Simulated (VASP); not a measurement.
# Ni3O (Pm-3m) in VASP: a series of runs, part 2 of 2

VASP 6.6.1. The steps go on from the part before.

## Step 4: Relaxation of cell and atoms, PBE

This run uses another cell than the first one, of 13.06 Å³/atom.

The input, INCAR:

```
ALGO = Normal
EDIFF = 1E-6
EDIFFG = -0.01
ENCUT = 600
GGA = PE
IBRION = 2
ISIF = 3
ISMEAR = 0
LASPH = True
LCHARG = False
LREAL = False
LWAVE = False
NELM = 60
NSW = 100
PREC = Accurate
SIGMA = 0.1
```

The input, KPOINTS:

```
k-points
0
Gamma
  12 12 12
```

The input, POSCAR:

```
Ni3O
1.0
    3.7379073185      0.0000000000      0.0000000000
    0.0000000000      3.7379073185      0.0000000000
    0.0000000000      0.0000000000      3.7379073185
Ni O
3 1
Direct
    0.5000000000      0.0000000000      0.0000000000
    0.0000000000      0.5000000000      0.0000000000
    0.0000000000      0.0000000000      0.5000000000
    0.0000000000      0.0000000000      0.0000000000
```

Potentials or basis: VASP PAW PBE potentials, release 64 (Ni, O).

On the command line:

```console
> cat potpaw_PBE.64/Ni/POTCAR potpaw_PBE.64/O/POTCAR > POTCAR
> mpirun -np 1 vasp_std > vasp.out
```

OUTCAR:

```text
EDIFF = 1E-6
   EDIFFG = -0.01
   ENCUT = 600
   GGA = PE
   IBRION = 2
   ISIF = 3
   ISMEAR = 0
   LASPH = True
   LREAL = False
   NELM = 60
   NSW = 100
   PREC = Accurate

 ion  position               nearest neighbor table
   1  0.500  0.000  0.000-   4 1.87   4 1.87   2 2.64   3 2.64   2 2.64   2 2.64   3 2.64   3 2.64
                             3 2.64   2 2.64
   2  0.000  0.500  0.000-   4 1.87   4 1.87   1 2.64   3 2.64   1 2.64   3 2.64   3 2.64   3 2.64
                             1 2.64   1 2.64
   3  0.000  0.000  0.500-   4 1.87   4 1.87   1 2.64   1 2.64   2 2.64   2 2.64   2 2.64   2 2.64
                             1 2.64   1 2.64
   4  0.000  0.000  0.000-   1 1.87   2 1.87   3 1.87   3 1.87   2 1.87   1 1.87

  LATTYP: Found a simple cubic cell.
 ALAT       =     3.7379073185

  Lattice vectors:

 A1 = (   3.7379073185,   0.0000000000,   0.0000000000)
 A2 = (   0.0000000000,   3.7379073185,   0.0000000000)
 A3 = (   0.0000000000,   0.0000000000,   3.7379073185)

Analysis of symmetry for initial positions (statically):
=====================================================================
 Subroutine PRICEL returns:
 Original cell was already a primitive cell.

 Routine SETGRP: Setting up the symmetry group for a
 simple cubic supercell.

 Subroutine GETGRP returns: Found 48 space group operations
 (whereof 48 operations were pure point group operations)
 out of a pool of 48 trial point group operations.

The static configuration has the point symmetry O_h .

Analysis of symmetry for dynamics (positions and initial velocities):
=====================================================================
 Subroutine PRICEL returns:
 Original cell was already a primitive cell.

 Routine SETGRP: Setting up the symmetry group for a
 simple cubic supercell.

 Subroutine GETGRP returns: Found 48 space group operations
 (whereof 48 operations were pure point group operations)
 out of a pool of 48 trial point group operations.

The dynamic configuration has the point symmetry O_h .

 Subroutine INISYM returns: Found 48 space group operations
 (whereof 48 operations are pure point group operations),
 and found     1 'primitive' translations

----------------------------------------------------------------------------------------

                                     Primitive cell

  volume of cell :      52.2259

  direct lattice vectors                    reciprocal lattice vectors
     3.737907319  0.000000000  0.000000000     0.267529373  0.000000000  0.000000000
     0.000000000  3.737907319  0.000000000     0.000000000  0.267529373  0.000000000
     0.000000000  0.000000000  3.737907319     0.000000000  0.000000000  0.267529373

  length of vectors
     3.737907319  3.737907319  3.737907319     0.267529373  0.267529373  0.267529373

  position of ions in fractional coordinates (direct lattice)
     0.500000000  0.000000000  0.000000000
     0.000000000  0.500000000  0.000000000
     0.000000000  0.000000000  0.500000000
     0.000000000  0.000000000  0.000000000

  ion indices of the primitive-cell ions
   primitive index   ion index
                 1           1
                 2           2
                 3           3
                 4           4

[... 30 lines left out ...]
  0.166667  0.000000  0.000000      6.000000
  0.250000  0.000000  0.000000      6.000000
  0.333333  0.000000  0.000000      6.000000
  0.416667  0.000000  0.000000      6.000000
[... 16 lines left out ...]
  0.333333  0.333333  0.000000     12.000000
  0.416667  0.333333  0.000000     24.000000
 [... further k-points ...]
   k-points           NKPTS =     84   k-points in BZ     NKDIM =     84   number of bands    NBANDS=     22
   number of dos      NEDOS =    301   number of ions     NIONS =      4
   total plane-waves  NPLWV =  27000
   dimension x,y,z NGX =    30 NGY =   30 NGZ =   30
   dimension x,y,z NGXF=    60 NGYF=   60 NGZF=   60
   ions per type =               3   1
   NGX,Y,Z   is equivalent  to a cutoff of  13.34, 13.34, 13.34 a.u.
   NGXF,Y,Z  is equivalent  to a cutoff of  26.69, 26.69, 26.69 a.u.
 SYSTEM =  unknown system
   PREC   = accura    normal or accurate (medium, high low for compatibility)
   ISTART =      0    job   : 0-new  1-cont  2-samecut
   ICHARG =      2    charge: 1-file 2-atom 10-const
   ISPIN  =      1    spin polarized calculation?
   LNONCOLLINEAR =      F non collinear calculations
   LSORBIT =      F    spin-orbit coupling
   LASPH  =      T    aspherical Exc in radial PAW
   ENCUT  =  600.0 eV  44.10 Ry    6.64 a.u.   7.47  7.47  7.47*2*pi/ulx,y,z
   NELM   =     60;   NELMIN=  2; NELMDL= -5     # of ELM steps
   EDIFF  = 0.1E-05   stopping-criterion for ELM
   LREAL  =      F    real-space projection
   EDIFFG = -.1E-01   stopping-criterion for IOM
   NSW    =    100    number of steps for IOM
   IBRION =      2    ionic relax: 0-MD 1-quasi-New 2-CG
   NFREE  =      1    steps in history (QN), initial steepest desc. (CG)
   ISIF   =      3    stress and relaxation
   ISYM   =      2    0-nonsym 1-usesym 2-fastsym
   POTIM  = 0.5000    time-step for ionic-motion
   TEBEG  =    0.0;   TEEND  =   0.0 temperature during run
   PSTRESS=    0.0 pullay stress
   NELECT =      36.0000    total number of electrons
   NUPDOWN=      -1.0000    fix difference up-down
   EMIN   =  10.00;   EMAX   =-10.00  energy-range for DOS
   EFERMI =   0.00;   METHOD = LEGACY
   ISMEAR =     0;   SIGMA  =   0.10  broadening in eV -4-tet -1-fermi 0-gaus
   EFERMI_NEDOS =   21; number of points for ismear=-14 and -15
   IALGO  =     38    algorithm
   IMIX   =      4    mixing-type and parameters
     AMIX     =   0.40;   BMIX     =  1.00
     AMIX_MAG =   1.60;   BMIX_MAG =  1.00
  volume/ion in A,a.u.               =      13.06        88.11
  Fermi-wavevector in a.u.,A,eV,Ry     =   1.446152  2.732830 28.454602  2.091354
  Thomas-Fermi vector in A             =   2.564253
   LORBIT       =      0    0 simple, 1 ext, 2 COOP (PROOUT), +10 PAW based schemes
   GGA     = PE    functional components
   LHFCALC =     F    Hartree Fock is set to
   AEXX    =    0.0000 exact exchange contribution
   IVDW    =     0    specifies the selected vdW correction
   LEPSILON=     F    determine dielectric tensor
   LRPA    =     F    only Hartree local field effects (RPA)
 conjugate gradient relaxation of ions
 non-spin polarized calculation
 Gauss-broadening in eV      SIGMA  =   0.10
  energy-cutoff  :      600.00
  volume of cell :       52.23
 maximum number of plane-waves:      1777
 NGX is ok and might be reduce to    30
   NGX = 15   NGY = 15   NGZ = 15

--------------------------------------- Ionic step        1  -------------------------------------------

 number of electron      35.9999984 magnetization

 Free energy of the ion-electron system (eV)
  ---------------------------------------------------
  ext. energy  EPLUGINS =         0.00000000
  ---------------------------------------------------
  free energy    TOTEN  =       -20.73751223 eV

  energy without entropy =      -20.71023299  energy(sigma->0) =      -20.72387261

------------------------ aborting loop because EDIFF is reached ----------------------------------------

  FORCE on cell =-STRESS in cart. coord.  units (eV):
  Direction    XX          YY          ZZ          XY          YZ          ZX
  --------------------------------------------------------------------------------------
  -------------------------------------------------------------------------------------
  Total        0.1639226      0.1639226      0.1639226      0.0000000     -0.0000000      0.0000000
  in kB        5.0287937      5.0287937      5.0287937      0.0000000     -0.0000000      0.0000000
  external PRESSURE =       5.0287937 kB  Pullay stress =       0.0000000 kB
[... 63 lines left out ...]
--------------------------------------- Ionic step        3  -------------------------------------------

 number of electron      35.9999986 magnetization

 Free energy of the ion-electron system (eV)
  ---------------------------------------------------
  ext. energy  EPLUGINS =         0.00000000
  ---------------------------------------------------
  free energy    TOTEN  =       -20.73786115 eV

  energy without entropy =      -20.71037458  energy(sigma->0) =      -20.72411787

 E-fermi :   5.7663     XC(G=0): -11.1557

 val. band max:        5.7656844962   @ k =   0.1667   0.0833   0.0833
 cond. band min:       5.7723058930   @ k =   0.1667   0.0833   0.0000
 fundamental gap:      0.0066213968
 Fermi energy:         5.7662688454

 k-point     1 :       0.0000    0.0000    0.0000
  band No.  band energies     occupation
      1     -16.8184      2.00000
      2      -1.6128      2.00000
      3      -1.6128      2.00000
      4      -1.6128      2.00000
      5       0.8425      2.00000
      6       2.8345      2.00000
[... 589 lines left out ...]
     21       8.5096      0.00000
     22      10.1784      0.00000

 [... further k-points ...]
[... 5 lines left out ...]
  --------------------------------------------------------------------------------------
  -------------------------------------------------------------------------------------
  Total        0.0096083      0.0096083      0.0096083      0.0000000      0.0000000     -0.0000000
  in kB        0.2935571      0.2935571      0.2935571      0.0000000      0.0000000     -0.0000000
  external PRESSURE =       0.2935571 kB  Pullay stress =       0.0000000 kB
[... 19 lines left out ...]
  FREE ENERGIE OF THE ION-ELECTRON SYSTEM (eV)
  ---------------------------------------------------
  free  energy   TOTEN  =       -20.7378611512 eV

  energy  without entropy=      -20.7103745794  energy(sigma->0) =      -20.72411787

 reached required accuracy - stopping structural energy minimisation
```

CONTCAR:

```text
Ni3O
   1.00000000000000
     3.7430165178399344    0.0000000000000000    0.0000000000000000
     0.0000000000000000    3.7430165178399344    0.0000000000000000
    -0.0000000000000000   -0.0000000000000000    3.7430165178399344
  Ni              O
     3     1
Direct
     0.5000000000000000    0.0000000000000000    0.0000000000000000
     0.0000000000000000    0.5000000000000000    0.0000000000000000
     0.0000000000000000    0.0000000000000000    0.5000000000000000
     0.0000000000000000    0.0000000000000000    0.0000000000000000

  0.00000000E+00  0.00000000E+00  0.00000000E+00
  0.00000000E+00  0.00000000E+00  0.00000000E+00
  0.00000000E+00  0.00000000E+00  0.00000000E+00
  0.00000000E+00  0.00000000E+00  0.00000000E+00
```

Wall time 4.9 min (1 thread of Intel Xeon 8259CL, shared host); peak memory 0.25 GiB.

What came out:

| Property | Result |
| --- | --- |
| Free energy | -20.7379 eV |
| Relaxed volume | 13.11 Å³/atom |
| Relaxed cell | a = 3.743 Å, b = 3.743 Å, c = 3.743 Å, α = 90.00°, β = 90.00°, γ = 90.00° |
| Space group after relaxing (to 0.1 Å) | Pm-3m (No. 221) |
| Energy gained by relaxing | 0.1 meV/atom |
| Ionic steps | 3 |
| Pressure after relaxing | 0.0 GPa |
| Band gap on the k mesh | zero (bands 18 and 19 overlap by 1.20 eV) |

Step by step:
```csv
step,energy change (eV),largest force (eV/Å),pressure (GPa),volume (Å³)
1,0.0000,0.0000,0.50,52.23
2,-0.0003,0.0000,-0.25,52.54
3,-0.0003,0.0000,0.03,52.44
```

Final structure:
```xyz
4
Lattice="3.7430 0.0000 0.0000 0.0000 3.7430 0.0000 0.0000 0.0000 3.7430" Properties=species:S:1:pos:R:3 pbc="T T T"
Ni    1.8715    0.0000    0.0000
Ni    0.0000    1.8715    0.0000
Ni    0.0000    0.0000    1.8715
O     0.0000    0.0000    0.0000
```

Caveat: the run has no spin polarisation. With open d or f shells a metallic result of PBE can be an artefact of self-interaction; +U or a hybrid may open a gap.

## Step 5: Relaxation of cell and atoms, PBE, collinear spin, ferrimagnetic start

The input, INCAR:

```
SYSTEM = Ni3O
ALGO     = Normal         ! electronic algorithm
EDIFF    = 1E-6           ! SCF threshold, eV
EDIFFG   = -0.04          ! ionic threshold
ENCUT    = 600            ! plane-wave cutoff, eV
GGA      = PE             ! functional
IBRION   = 2              ! ionic algorithm
ISIF     = 3              ! what is computed and relaxed
ISMEAR   = 0              ! smearing method
ISPIN    = 2              ! spin polarisation
LASPH    = .True.         ! aspherical terms in the spheres
LCHARG   = .False.        ! write CHGCAR
LMAXMIX  = 4              ! l up to which the mixer works
LORBIT   = 11             ! projections on sites
LREAL    = .False.        ! projectors in reciprocal space
LWAVE    = .False.        ! write WAVECAR
MAGMOM   = -2 2 -2 0      ! initial moments
NELM     = 150            ! most SCF steps
NSW      = 90             ! ionic steps
PREC     = Accurate       ! precision mode
SIGMA    = 0.1            ! smearing width, eV
```

The input, KPOINTS:

```
k-points
0
Gamma
  6 6 6
  0 0 0
```

The input, POSCAR:

```
Ni3O
1.0
    3.3571882800      0.0000000000      0.0000000000
    0.0000000000      3.3571882800      0.0000000000
    0.0000000000      0.0000000000      3.3571882800
Ni O
3 1
Direct
    0.5000000000      0.0000000000      0.0000000000
    0.0000000000      0.5000000000      0.0000000000
    0.0000000000      0.0000000000      0.5000000000
    0.0000000000      0.0000000000      0.0000000000
```

On the command line:

```console
> cat potpaw_PBE.64/Ni/POTCAR potpaw_PBE.64/O/POTCAR > POTCAR
> mpirun -np 1 vasp_std > vasp.out
```

Run time: 19 min. Hardware: 1 thread of Intel Xeon 8259CL, shared host; peak memory 0.23 GiB.

Results (log left out):

* Free energy: -20.7267 eV
* Relaxed volume: 13.15 Å³/atom
* Relaxed cell: a = 3.746 Å, b = 3.746 Å, c = 3.746 Å, α = 90.00°, β = 90.00°, γ = 90.00°
* Space group after relaxing (to 0.1 Å): Pm-3m (No. 221)
* Energy gained by relaxing: 788.2 meV/atom
* Ionic steps: 5
* Pressure after relaxing: -0.1 GPa
* Net moment: 0.74 μB per cell
* Site moments: Ni +0.25; O +0.04 μB
* Valence electrons inside the program's atomic spheres: Ni 9.25; O 5.06

The path:
```tsv
step	energy change (eV)	largest force (eV/Å)	pressure (GPa)	volume (Å³)
1	0.0000	0.0000	94.11	37.84
2	-0.7221	0.0000	-22.47	77.15
3	-3.1468	0.0000	-2.23	53.48
4	-3.1518	0.0000	-0.74	52.92
5	-3.1528	0.0000	-0.07	52.58
```

Final structure:
```
CELL_PARAMETERS angstrom
3.74642 0.00000 0.00000
0.00000 3.74646 0.00000
0.00000 0.00000 3.74642
ATOMIC_POSITIONS crystal
Ni 0.50000 0.00000 0.00000
Ni 0.00000 0.50000 0.00000
Ni 0.00000 0.00000 0.50000
O 0.00000 0.00000 0.00000
```

Levels at points of the mesh, in eV from the Fermi level:
Spin up:
| k point | band 15 | band 16 | band 17 | band 18 | band 19 | band 20 | band 21 | band 22 | band 23 |
| --- | --- | --- | --- | --- | --- | --- | --- | --- | --- |
| (0.00, 0.00, 0.00) | -0.78 | -0.43 | -0.43 | -0.43 | -0.12 | 0.71 | 6.45 | 6.45 | 6.45 |
| (0.50, 0.00, 0.00) | -0.91 | -0.82 | -0.82 | -0.65 | -0.43 | 1.24 | 2.79 | 8.50 | 8.66 |
| (0.00, 0.50, 0.00) | -0.91 | -0.82 | -0.82 | -0.65 | -0.43 | 1.24 | 2.79 | 8.50 | 8.66 |
| (0.50, 0.50, 0.00) | -1.01 | -0.65 | -0.46 | 0.17 | 0.17 | 1.24 | 3.35 | 4.23 | 4.23 |
| (0.50, 0.00, 0.50) | -1.01 | -0.65 | -0.46 | 0.17 | 0.17 | 1.24 | 3.35 | 4.23 | 4.23 |
| (0.50, 0.50, 0.50) | -0.35 | -0.35 | 0.77 | 0.77 | 0.77 | 1.51 | 1.51 | 1.51 | 7.47 |
Spin down:
| k point | band 16 | band 17 | band 18 | band 19 | band 20 | band 21 |
| --- | --- | --- | --- | --- | --- | --- |
| (0.00, 0.00, 0.00) | -0.15 | -0.15 | -0.15 | 0.24 | 0.94 | 6.43 |
| (0.50, 0.00, 0.00) | -0.65 | -0.65 | -0.31 | -0.14 | 1.39 | 2.94 |
| (0.00, 0.50, 0.00) | -0.65 | -0.65 | -0.31 | -0.14 | 1.39 | 2.94 |
| (0.50, 0.50, 0.00) | -0.40 | -0.31 | 0.46 | 0.46 | 1.26 | 3.38 |
| (0.50, 0.00, 0.50) | -0.40 | -0.31 | 0.46 | 0.46 | 1.26 | 3.38 |
| (0.50, 0.50, 0.50) | -0.02 | 1.02 | 1.02 | 1.02 | 1.47 | 1.47 |

Caveat: the volume moved by over 15 % at a fixed basis, so the end points are rough. With open d or f shells a metallic result of PBE can be an artefact of self-interaction; +U or a hybrid may open a gap.

## Step 6: The runs side by side

```csv
task,spin,cell,k mesh,cutoff (eV),gap on the mesh (eV),pressure (GPa),moment (μB),relaxed volume (Å³/atom)
single point,"collinear, ferrimagnetic start","a = 3.738 Å, 4 atoms",6 × 6 × 6,520,none,0.9,0.70,-
relaxation of cell and atoms,off,"relaxed from a = 3.738 Å, 4 atoms",12 × 12 × 12,600,none,0.0,-,13.11
relaxation of cell and atoms,"collinear, ferrimagnetic start","relaxed from a = 3.357 Å, 4 atoms",6 × 6 × 6,600,none,-0.1,0.74,13.15
```

Alike in all rows: level PBE; potentials or basis VASP PAW PBE potentials, release 64 (Ni, O); smearing gaussian 0.1 eV.

Caveats: the volume moved by over 15 % at a fixed basis, so the end points are rough (at least some runs).

Total energies depend on the potentials used, so only differences within one code and one set of settings carry meaning.

The gap in the log of VASP goes by the Fermi energy; the results here count the filled bands.